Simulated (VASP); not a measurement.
# CdTe in VASP: settings compared

CdTe is run at these levels: PBE+D3(BJ), HSE06; tasks: single point.

Program: VASP 6.6.1. These are calculated values, not measurements. Logs are shortened: lines on timing, memory, paths and dates and some standing lists are left out, and cuts for length are marked.

## 1. The cell of the first run

The typed cell holds 2 atoms: a = 4.533 Å, b = 4.533 Å, c = 4.533 Å, α = 60.00°, β = 60.00°, γ = 60.00°.

## 2. Single point, PBE+D3(BJ), non-collinear spin, zero start, spin-orbit coupling (atoms moved at random)

File INCAR:

```
  PREC = Accurate
  ENCUT = 520
  EDIFF = 1E-7
  ISMEAR = 0
  SIGMA = 0.01
  LREAL = False
  LASPH = True
  NELM = 150
  ALGO = Normal
  ISIF = 2
  LWAVE = False
  LCHARG = False
  MAGMOM = 0 0 0 0 0 0
  LORBIT = 11
  LSORBIT = True
  GGA_COMPAT = False
  LORBMOM = True
  GGA = PE
  IVDW = 12
  NBANDS = 30
```

File KPOINTS:

```
Automatic mesh
0
Gamma
  6 6 6
```

File POSCAR:

```
CdTe
1.0
    0.0000000000      3.2050000000      3.2050000000
    3.2050000000      0.0000000000      3.2050000000
    3.2050000000      3.2050000000      0.0000000000
Te Cd
1 1
Direct
    0.7613310000      0.7441190000      0.7491890000
    0.0136060000      0.0004060000     -0.0031540000
```

Potentials or basis: VASP PAW PBE potentials, release 64 (Te, Cd).

Started as:

```
> cat potpaw_PBE.64/Te/POTCAR potpaw_PBE.64/Cd/POTCAR > POTCAR
> mpirun -np 1 vasp_ncl > vasp.out
```

OUTCAR:

```text
PREC = Accurate
   ENCUT = 520
   EDIFF = 1E-7
   ISMEAR = 0
   LREAL = False
   LASPH = True
   NELM = 150
   ISIF = 2
   LORBIT = 11
   LSORBIT = True
   GGA = PE
   IVDW = 12
 IVDW          = 12

 ion  position               nearest neighbor table
   1  0.761  0.744  0.749-   2 2.75   2 2.77   2 2.78   2 2.80
   2  0.014  0.000  0.997-   1 2.75   1 2.77   1 2.78   1 2.80

  LATTYP: Found a face centered cubic cell.
 ALAT       =     6.4100000000

  Lattice vectors:

 A1 = (   0.0000000000,   3.2050000000,   3.2050000000)
 A2 = (   3.2050000000,   0.0000000000,   3.2050000000)
 A3 = (   3.2050000000,   3.2050000000,   0.0000000000)

Analysis of symmetry for initial positions (statically):
=====================================================================
 Subroutine PRICEL returns:
 Original cell was already a primitive cell.

 Routine SETGRP: Setting up the symmetry group for a
 face centered cubic supercell.

 Subroutine GETGRP returns: Found  1 space group operations
 (whereof  1 operations were pure point group operations)
 out of a pool of 48 trial point group operations.

The static configuration has the point symmetry C_1 .

Analysis of symmetry for dynamics (positions and initial velocities):
=====================================================================
 Subroutine PRICEL returns:
 Original cell was already a primitive cell.

 Routine SETGRP: Setting up the symmetry group for a
 face centered cubic supercell.

 Subroutine GETGRP returns: Found  1 space group operations
 (whereof  1 operations were pure point group operations)
 out of a pool of 48 trial point group operations.

The dynamic configuration has the point symmetry C_1 .

Analysis of structural, dynamic, and magnetic symmetry:
=====================================================================
 Subroutine PRICEL returns:
 Original cell was already a primitive cell.

 Routine SETGRP: Setting up the symmetry group for a
 face centered cubic supercell.

 Subroutine GETGRP returns: Found  1 space group operations
 (whereof  1 operations were pure point group operations)
 out of a pool of 48 trial point group operations.

The overall configuration has the point symmetry C_1 .

 Subroutine INISYM returns: Found  1 space group operations
 (whereof  1 operations are pure point group operations),
 and found     1 'primitive' translations

----------------------------------------------------------------------------------------

                                     Primitive cell

  volume of cell :      65.8437

  direct lattice vectors                    reciprocal lattice vectors
     0.000000000  3.205000000  3.205000000    -0.156006240  0.156006240  0.156006240
     3.205000000  0.000000000  3.205000000     0.156006240 -0.156006240  0.156006240
     3.205000000  3.205000000  0.000000000     0.156006240  0.156006240 -0.156006240

  length of vectors
     4.532554467  4.532554467  4.532554467     0.270210734  0.270210734  0.270210734

  position of ions in fractional coordinates (direct lattice)
     0.761331000  0.744119000  0.749189000
     0.013606000  0.000406000  0.996846000

  ion indices of the primitive-cell ions
   primitive index   ion index
                 1           1
                 2           2

----------------------------------------------------------------------------------------

 KPOINTS: Automatic mesh

Automatic generation of k-mesh.
 Grid dimensions read from file:
 generate k-points for:    6    6    6

 Generating k-lattice:

  Cartesian coordinates                     Fractional coordinates (reciprocal lattice)
    -0.026001040  0.026001040  0.026001040     0.166666667  0.000000000  0.000000000
     0.026001040 -0.026001040  0.026001040     0.000000000  0.166666667  0.000000000
[... 99 lines left out ...]

 number of electron      17.9999998 magnetization      -0.0000000     -0.0000000      0.0000000

 Free energy of the ion-electron system (eV)
  ---------------------------------------------------
  ext. energy  EPLUGINS =         0.00000000
  ---------------------------------------------------
  free energy    TOTEN  =        -4.84417038 eV

  energy without entropy =       -4.84417038  energy(sigma->0) =       -4.84417038

 E-fermi :   3.0236     XC(G=0):  -8.7301

 val. band max:        2.9453366002   @ k =   0.0000   0.0000   0.0000
 cond. band min:       3.5328774036   @ k =   0.0000   0.0000   0.0000
 fundamental gap:      0.5875408034
 Fermi energy:         3.0235696543

 k-point     1 :       0.0000    0.0000    0.0000
  band No.  band energies     occupation
      1      -8.7046      1.00000
      2      -8.7046      1.00000
      3      -6.0675      1.00000
      4      -6.0675      1.00000
      5      -6.0480      1.00000
      6      -6.0480      1.00000
[... 781 lines left out ...]
     29      11.9443      0.00000
     30      11.9498      0.00000

 [... further k-points ...]

------------------------ aborting loop because EDIFF is reached ----------------------------------------

 Edisp (eV)   -0.71064

 E8    (eV) :    -0.3199

  FORCE on cell =-STRESS in cart. coord.  units (eV):
  Direction    XX          YY          ZZ          XY          YZ          ZX
  --------------------------------------------------------------------------------------
  -------------------------------------------------------------------------------------
  Total       1.00942     1.01094     1.00391    -0.21926    -0.10122     0.00824
  in kB      24.56233    24.59928    24.42817    -5.33532    -2.46294     0.20049
  external pressure =       24.53 kB  Pullay stress =        0.00 kB

 VOLUME and BASIS-vectors are now :
 -----------------------------------------------------------------------------
  energy-cutoff  :      520.00
  volume of cell :       65.84
      direct lattice vectors                 reciprocal lattice vectors
     0.000000000  3.205000000  3.205000000    -0.156006240  0.156006240  0.156006240
     3.205000000  0.000000000  3.205000000     0.156006240 -0.156006240  0.156006240
     3.205000000  3.205000000  0.000000000     0.156006240  0.156006240 -0.156006240

 POSITION                                       TOTAL-FORCE (eV/Angst)
 -----------------------------------------------------------------------------------
      4.78605      4.84122      4.82497         0.067153     -0.007195      0.145052
      3.19619      3.23850      0.04491        -0.067153      0.007195     -0.145052
 -----------------------------------------------------------------------------------
    total drift:                               -0.000220     -0.000297     -0.000011

  FREE ENERGIE OF THE ION-ELECTRON SYSTEM (eV)
  ---------------------------------------------------
  free  energy   TOTEN  =        -5.5548134235 eV

  energy  without entropy=       -5.5548134235  energy(sigma->0) =       -5.55481342

 orbital moment (x)

 # of ion     p       d       tot
 ----------------------------------------
  1        -0.000   0.000  -0.000
  2        -0.000  -0.000  -0.000
 ----------------------------------------
           -0.000  -0.000  -0.000

 orbital moment (y)

 # of ion     p       d       tot
 ----------------------------------------
  1         0.000  -0.000   0.000
  2        -0.000   0.000   0.000
 ----------------------------------------
            0.000   0.000   0.000

 orbital moment (z)

 # of ion     p       d       tot
 ----------------------------------------
  1        -0.000   0.000  -0.000
  2        -0.000  -0.000  -0.000
 ----------------------------------------
           -0.000  -0.000  -0.000

 Spin-Orbit-Coupling matrix elements

 Ion:    1  E_soc:     -0.1918903
 l=   1
     0.0000000    -0.0319009    -0.0318997
    -0.0319009     0.0000000    -0.0319012
    -0.0318997    -0.0319012     0.0000000
 l=   2
     0.0000000    -0.0000321     0.0000000    -0.0000321    -0.0000491
    -0.0000321     0.0000000    -0.0000368    -0.0000320    -0.0000123
     0.0000000    -0.0000368     0.0000000    -0.0000368     0.0000000
    -0.0000321    -0.0000320    -0.0000368     0.0000000    -0.0000123
    -0.0000491    -0.0000123     0.0000000    -0.0000123     0.0000000
 l=   3
     0.0000000     0.0000000     0.0000000     0.0000000     0.0000000     0.0000000     0.0000000
     0.0000000     0.0000000     0.0000000     0.0000000     0.0000000     0.0000000     0.0000000
     0.0000000     0.0000000     0.0000000     0.0000000     0.0000000     0.0000000     0.0000000
     0.0000000     0.0000000     0.0000000     0.0000000     0.0000000     0.0000000     0.0000000
     0.0000000     0.0000000     0.0000000     0.0000000     0.0000000     0.0000000     0.0000000
     0.0000000     0.0000000     0.0000000     0.0000000     0.0000000     0.0000000     0.0000000
     0.0000000     0.0000000     0.0000000     0.0000000     0.0000000     0.0000000     0.0000000

 Ion:    2  E_soc:     -0.0618791
 l=   1
     0.0000000    -0.0033151    -0.0033170
    -0.0033151     0.0000000    -0.0033146
    -0.0033170    -0.0033146     0.0000000
 l=   2
     0.0000000    -0.0014104     0.0000000    -0.0014104    -0.0055872
    -0.0014104     0.0000000    -0.0041904    -0.0014104    -0.0013969
     0.0000000    -0.0041904     0.0000000    -0.0041904     0.0000000
    -0.0014104    -0.0014104    -0.0041904     0.0000000    -0.0013969
    -0.0055872    -0.0013969     0.0000000    -0.0013969     0.0000000
 l=   3
     0.0000000     0.0000000     0.0000000     0.0000000     0.0000000     0.0000000     0.0000000
     0.0000000     0.0000000     0.0000000     0.0000000     0.0000000     0.0000000     0.0000000
     0.0000000     0.0000000     0.0000000     0.0000000     0.0000000     0.0000000     0.0000000
     0.0000000     0.0000000     0.0000000     0.0000000     0.0000000     0.0000000     0.0000000
     0.0000000     0.0000000     0.0000000     0.0000000     0.0000000     0.0000000     0.0000000
     0.0000000     0.0000000     0.0000000     0.0000000     0.0000000     0.0000000     0.0000000
     0.0000000     0.0000000     0.0000000     0.0000000     0.0000000     0.0000000     0.0000000

 total charge

# of ion       s       p       d       tot
------------------------------------------
    1        1.349   2.080   0.024   3.452
    2        0.477   0.338   9.530  10.345
--------------------------------------------------
tot          1.825   2.418   9.554  13.797

 magnetization (x)

# of ion       s       p       d       tot
------------------------------------------
    1       -0.000  -0.000   0.000  -0.000
    2        0.000   0.000   0.000   0.000
--------------------------------------------------
tot         -0.000  -0.000   0.000  -0.000

 magnetization (y)

# of ion       s       p       d       tot
------------------------------------------
    1       -0.000   0.000   0.000   0.000
    2       -0.000  -0.000   0.000   0.000
--------------------------------------------------
tot         -0.000   0.000   0.000   0.000

 magnetization (z)

# of ion       s       p       d       tot
------------------------------------------
    1       -0.000   0.000  -0.000   0.000
    2       -0.000   0.000   0.000   0.000
--------------------------------------------------
tot         -0.000   0.000   0.000   0.000
```

It took 12 min on 1 thread of Intel Xeon 6975P-C (Granite Rapids), shared host; peak memory 0.83 GiB.

What came out:

```yaml
Free_energy: -5.5548 eV
Pressure: 2.5 GPa
Largest_force: 0.160 eV/Å
Net_moment: 0.00 μB per cell
Valence_electrons_inside_the_program's_atomic_spheres: Te 3.45; Cd 10.35
Dispersion_energy_per_atom: -0.355 eV
```

Forces in eV/Å, atoms in the order of the input:
```
Te   0.067 -0.007  0.145
Cd  -0.067  0.007 -0.145
```

Stress tensor (GPa, compression positive):
```
 2.46 -0.53  0.02
-0.53  2.46 -0.25
 0.02 -0.25  2.44
```

Moments on the atoms (μB; x, y, z):
```
Te  0.00 0.00 0.00
Cd  0.00 0.00 0.00
```

Caveat: the cell differs from its parent crystal (atoms moved at random).

## 3. Single point, HSE06

File POSCAR:

```
CdTe
1.0
    0.0000000000      3.2050000000      3.2050000000
    3.2050000000      0.0000000000      3.2050000000
    3.2050000000      3.2050000000      0.0000000000
Te Cd
1 1
Direct
    0.7500000000      0.7500000000      0.7500000000
    0.0000000000      0.0000000000      0.0000000000
```

File INCAR.step1:

```
PREC = Accurate
ENCUT = 520
EDIFF = 1E-5
ISMEAR = -1
SIGMA = 0.05
LREAL = False
LASPH = True
NELM = 100
ALGO = Normal
ISIF = 2
LWAVE = True
NBANDS = 16
GGA = PE
```

File INCAR.step2:

```
PREC = Accurate
ENCUT = 520
EDIFF = 1E-7
ISMEAR = -1
SIGMA = 0.05
LREAL = False
LASPH = True
NELM = 100
ALGO = Normal
ISIF = 2
LWAVE = False
LCHARG = True
GGA = PE
LHFCALC = True
HFSCREEN = 0.2079
PRECFOCK = Normal
LELF = True
LVHAR = True
NBANDS = 16
ISTART = 1
```

File KPOINTS:

```
regular mesh
0
Gamma
  4 4 4
```

Potentials or basis: VASP PAW PBE potentials, release 64 (Te, Cd).

Started as:

```
> cat potpaw_PBE.64/Te/POTCAR potpaw_PBE.64/Cd/POTCAR > POTCAR
> cp INCAR.step1 INCAR
> mpirun -np 1 vasp_std > vasp.out
> cp INCAR.step2 INCAR
> mpirun -np 1 vasp_std > vasp.out
```

OUTCAR:

```text
PREC = Accurate
   ENCUT = 520
   EDIFF = 1E-7
   ISMEAR = -1
   LREAL = False
   LASPH = True
   NELM = 100
   ISIF = 2
   GGA = PE
   LHFCALC = True
   HFSCREEN = 0.2079
   PRECFOCK = Normal
   ISTART = 1

 ion  position               nearest neighbor table
   1  0.750  0.750  0.750-   2 2.78   2 2.78   2 2.78   2 2.78
   2  0.000  0.000  0.000-   1 2.78   1 2.78   1 2.78   1 2.78

  LATTYP: Found a face centered cubic cell.
[... 330 lines left out ...]
     16      14.6889      0.00000

------------------------ aborting loop because EDIFF is reached ----------------------------------------

  FORCE on cell =-STRESS in cart. coord.  units (eV):
  Direction    XX          YY          ZZ          XY          YZ          ZX
  --------------------------------------------------------------------------------------
  -------------------------------------------------------------------------------------
  Total        1.4462940      1.4462940      1.4462940      0.0000000     -0.0000000      0.0000000
  in kB       35.1927382     35.1927382     35.1927382      0.0000000     -0.0000000      0.0000000
  external PRESSURE =      35.1927382 kB  Pullay stress =       0.0000000 kB

 VOLUME and BASIS-vectors are now :
 -----------------------------------------------------------------------------
  energy-cutoff  :      520.00
  volume of cell :       65.84
      direct lattice vectors                 reciprocal lattice vectors
     0.000000000  3.205000000  3.205000000    -0.156006240  0.156006240  0.156006240
     3.205000000  0.000000000  3.205000000     0.156006240 -0.156006240  0.156006240
     3.205000000  3.205000000  0.000000000     0.156006240  0.156006240 -0.156006240

 POSITION                                       TOTAL-FORCE (eV/Angst)
 -----------------------------------------------------------------------------------
      4.80750      4.80750      4.80750        -0.000000     -0.000000     -0.000000
      0.00000      0.00000      0.00000         0.000000      0.000000      0.000000
 -----------------------------------------------------------------------------------
    total drift:                               -0.000001     -0.000013     -0.000008

  FREE ENERGIE OF THE ION-ELECTRON SYSTEM (eV)
  ---------------------------------------------------
  free  energy   TOTEN  =        -5.9410297049 eV

  energy  without entropy=       -5.9410296998  energy(sigma->0) =       -5.94102970
```

OUTCAR.step1:

```text
PREC = Accurate
   ENCUT = 520
   EDIFF = 1E-5
   ISMEAR = -1
   LREAL = False
[... 355 lines left out ...]
      4.80750      4.80750      4.80750        -0.000000     -0.000000      0.000000
      0.00000      0.00000      0.00000         0.000000      0.000000     -0.000000
 -----------------------------------------------------------------------------------
    total drift:                                0.000000      0.000000      0.000000

  FREE ENERGIE OF THE ION-ELECTRON SYSTEM (eV)
  ---------------------------------------------------
  free  energy   TOTEN  =        -4.6609438363 eV

  energy  without entropy=       -4.6609344387  energy(sigma->0) =       -4.66093914
```

OSZICAR.step1:

```text
N       E                     dE             d eps       ncg     rms          rms(c)
DAV:   1     0.110021391524E+03    0.11002E+03   -0.84729E+03   256   0.988E+02
DAV:   2    -0.112254200720E+01   -0.11114E+03   -0.10560E+03   296   0.248E+02
DAV:   3    -0.486874600717E+01   -0.37462E+01   -0.37399E+01   312   0.476E+01
DAV:   4    -0.490302551616E+01   -0.34280E-01   -0.34278E-01   376   0.398E+00
DAV:   5    -0.490309969030E+01   -0.74174E-04   -0.74174E-04   352   0.180E-01    0.598E+00
DAV:   6    -0.467702694012E+01    0.22607E+00   -0.38702E-01   296   0.763E+00    0.484E+00
DAV:   7    -0.465932771971E+01    0.17699E-01   -0.12375E-01   304   0.227E+00    0.182E+00
DAV:   8    -0.466041762233E+01   -0.10899E-02   -0.12275E-02   272   0.126E+00    0.530E-01
DAV:   9    -0.466081391889E+01   -0.39630E-03   -0.94553E-04   320   0.324E-01    0.132E-01
DAV:  10    -0.466089804109E+01   -0.84122E-04   -0.12670E-04   288   0.993E-02    0.556E-02
DAV:  11    -0.466094520519E+01   -0.47164E-04   -0.86607E-05   280   0.604E-02    0.352E-02
DAV:  12    -0.466094383629E+01    0.13689E-05   -0.34532E-06   224   0.166E-02
   1 F= -.46609438E+01 E0= -.46609391E+01  d E =-.939760E-05
```

Run time: 7.5 min. Hardware: 1 thread of Intel Xeon 6975P-C (Granite Rapids), shared host; peak memory 0.31 GiB.

Results:

| Property | Result |
| --- | --- |
| Free energy | -5.9410 eV |
| Pressure | 3.5 GPa |
| Band gap on the k mesh | 1.67 eV |

Levels at points of the mesh, in eV from the valence-band top:
```
           k point  band 7  band 8  band 9  band 10  band 11  band 12
(0.00, 0.00, 0.00)    0.00    0.00    0.00     1.67     5.45     5.45
(0.50, 0.00, 0.00)   -4.95   -0.88   -0.88     2.66     6.04     6.04
(0.50, 0.50, 0.00)   -4.78   -2.12   -2.12     3.19     3.46    10.20
```

Caveat: the k points lie up to 0.42 Å⁻¹ apart; the PAW data sets were made with another functional, which shifts forces and pressure a little; spin-orbit coupling is left out, which moves the levels of the heavy elements.
